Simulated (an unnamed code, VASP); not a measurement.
## Ga2GeO2: VASP beside the unnamed code

INCAR

```
ALGO = Normal
EDIFF = 1E-7
EDIFFG = -0.04
ENCUT = 600
GGA = PE
IBRION = 2
ISIF = 3
ISMEAR = 0
LASPH = True
LCHARG = False
LREAL = False
LWAVE = False
NELM = 100
NSW = 90
PREC = Accurate
SIGMA = 0.1
```

KPOINTS

```
k-points
0
Gamma
  6 6 4
```

File POSCAR:

```
Ga2GeO2
1.0
    4.7734716700      0.0000000000      0.0000000000
   -2.3867358400      4.1339477300      0.0000000000
    0.0000000000      0.0000000000      4.4238349600
Ga Ge O
2 1 2
Direct
    0.3333333300      0.6666666700      0.5000000000
    0.6666666700      0.3333333300      0.5000000000
    0.0000000000      0.0000000000      0.0000000000
    0.0000000000      0.0000000000      0.6985633700
    0.0000000000      0.0000000000      0.3014366300
```

Input for the unnamed code:

```yaml
crystal:
  lattice:
    - [4.77347167, 0.0, 0.0]
    - [-2.38673584, 4.13394773, 0.0]
    - [0.0, 0.0, 4.42383496]
  atoms:
    - { symbol: Ga, position: [0.33333333, 0.66666667, 0.5] }
    - { symbol: Ga, position: [0.66666667, 0.33333333, 0.5] }
    - { symbol: Ge, position: [0.0, 0.0, 0.0] }
    - { symbol: O, position: [0.0, 0.0, 0.69856337] }
    - { symbol: O, position: [0.0, 0.0, 0.30143663] }
basis:
  ecutwfc: 420
kpoints:
  mp_grid: { grid: [6, 6, 4] }
hamiltonian:
  xc: pbe
scf:
  occupations: { method: gaussian, width: 0.1 }
  lower_state_search: "off"
output:
  forces: true
  stress: true
  eigenvalues: true
relax:
  adjacent_minimum: "off"
  f_tol: 0.04
  max_steps: 70
  cell: { stress_tol: 0.4 }
```

Alike in both runs: task relaxation of cell and atoms; functional PBE; k mesh 6 × 6 × 4; occupations gaussian, width 0.1 eV; no spin polarisation.

|  | VASP | unnamed code |
| --- | --- | --- |
| version | VASP 6.6.1 | unnamed code |
| potentials or method | VASP PAW PBE potentials, release 64 (Ga_d, Ge_d, O), cutoff 600 eV | scalar-relativistic, plane waves, PAW |
| valence electrons in the cell | 52 | 52 |

|  | VASP | unnamed code | unnamed code less VASP |
| --- | --- | --- | --- |
| gap on the k mesh at the Fermi level, each at its own relaxed structure (eV) | none | none | - |
| relaxed volume (Å³/atom) | 20.82 | 22.08 | +1.258 |
| relaxed length of the cell vector where the two differ most in proportion (Å) | 6.243 | 6.769 | +0.5255 |

A gap of «none» marks a metal or a gap that the smearing closes. One of these differences is far larger than is usual between the two programs; its cause wasn't traced.

Noted on VASP's run: the volume moved by over 15 %.

Run times:

|  | VASP | unnamed code |
| --- | --- | --- |
| wall time | not given | 193 s |
| run on | 1 core | 1 thread |
| processor | Intel Xeon 8259CL | Intel Xeon at 2.5 GHz (Skylake/Cascade Lake) |
| launch command | `mpirun -np 1 vasp_std > vasp.out` | `dft run input.yaml --threads 1 --pin off --max-ram 2560MiB --backend cpu --events-out ev --progress --plain --runs-dir out` |

Each run was timed once on a host shared with other jobs, which can slow it. The unnamed code's time covers its whole relaxation, of 20 steps. The unnamed code was a development build. These times show the scale of the cost.
